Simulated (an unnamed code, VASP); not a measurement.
One calculation of Ga2AsP, two programs

INCAR

```
PREC = Accurate ; ENCUT = 500
EDIFF = 1E-6 ; ISMEAR = 0
SIGMA = 0.05 ; LREAL = False
LASPH = True ; NELM = 120
ALGO = Normal ; ISIF = 2
LWAVE = False ; LCHARG = False
GGA = PS ; NBANDS = 26
GGA_COMPAT = False
```

KPOINTS

```
Automatic mesh
0
Gamma
  12 12 12
```

POSCAR

```
Ga2AsP
1.0
    2.0633649099      1.1912842862      6.0964016289
   -2.0633649099      1.1912842862      6.0964016289
    0.0000000000     -2.3825685724      6.0964016289
Ga P As
2 1 1
Direct
    0.9975557000      0.9975557000      0.9975557000
    0.5024910400      0.5024910400      0.5024910400
    0.6250197800      0.6250197800      0.6250197800
    0.1249334700      0.1249334700      0.1249334700
```

Input for the unnamed code:

```yaml
crystal:
  lattice:
    - [2.0633649099, 1.1912842862, 6.0964016289]
    - [-2.0633649099, 1.1912842862, 6.0964016289]
    - [0.0, -2.3825685724, 6.0964016289]
  atoms:
    - { symbol: Ga, position: [0.9975557, 0.9975557, 0.9975557] }
    - { symbol: Ga, position: [0.50249104, 0.50249104, 0.50249104] }
    - { symbol: P, position: [0.62501978, 0.62501978, 0.62501978] }
    - { symbol: As, position: [0.12493347, 0.12493347, 0.12493347] }
basis:
  ecutwfc: 420
kpoints:
  mp_grid: { grid: [12, 12, 12] }
hamiltonian:
  xc: pbesol
scf:
  occupations: { method: gaussian, width: 0.05 }
output:
  forces: true
  stress: true
  eigenvalues: true
```

Change from the starting cell: strain +0.050 along x and y, -0.050 along z, atoms carried along.

Alike in both runs: task single point; functional PBEsol; k mesh 12 × 12 × 12; occupations gaussian, width 0.05 eV; no spin polarisation.

|  | VASP | unnamed code |
| --- | --- | --- |
| version | VASP 6.6.1 | unnamed code |
| potentials or method | VASP PAW PBE potentials, release 64 (Ga_d, P, As) | scalar-relativistic, plane waves, PAW |
| plane-wave cutoff (eV) | 500 | 420 |
| valence electrons in the cell | 36 | 46 |

```tsv
	VASP	unnamed code	unnamed code less VASP
gap on the k mesh at the Fermi level (eV)	0.38	0.38	+0.004
least direct gap on the mesh (eV)	0.38	0.38	+0.004
pressure (GPa)	-2.2	-2.3	-0.05
traceless stress, the component that is largest in VASP (GPa)	10.70	10.71	+0.019
rms of the force components (eV/Å)	0.579	0.583	+0.0034
```

VASP's potentials were made for PBE, not for PBEsol. Atom by atom the forces differ by 0.009 eV/Å (rms over components). The functional is the same, so the differences come from potentials, cutoffs and numerics. VASP's potentials hold 36 valence electrons a cell and the unnamed code's 46, so a difference there can come from the potentials and not from the codes.

Run times:

- unnamed code: 83 s of wall time on 1 thread of an Intel Xeon at 2.5 GHz (Skylake/Cascade Lake), started by `dft run input.yaml --threads 1 --pin off --max-ram 2560MiB --backend cpu --events-out ev --progress --plain --runs-dir out`.

Each time is that of a single run on a host shared with other jobs, which can slow it. A time includes anything else that the run computed. The unnamed code was a development build.
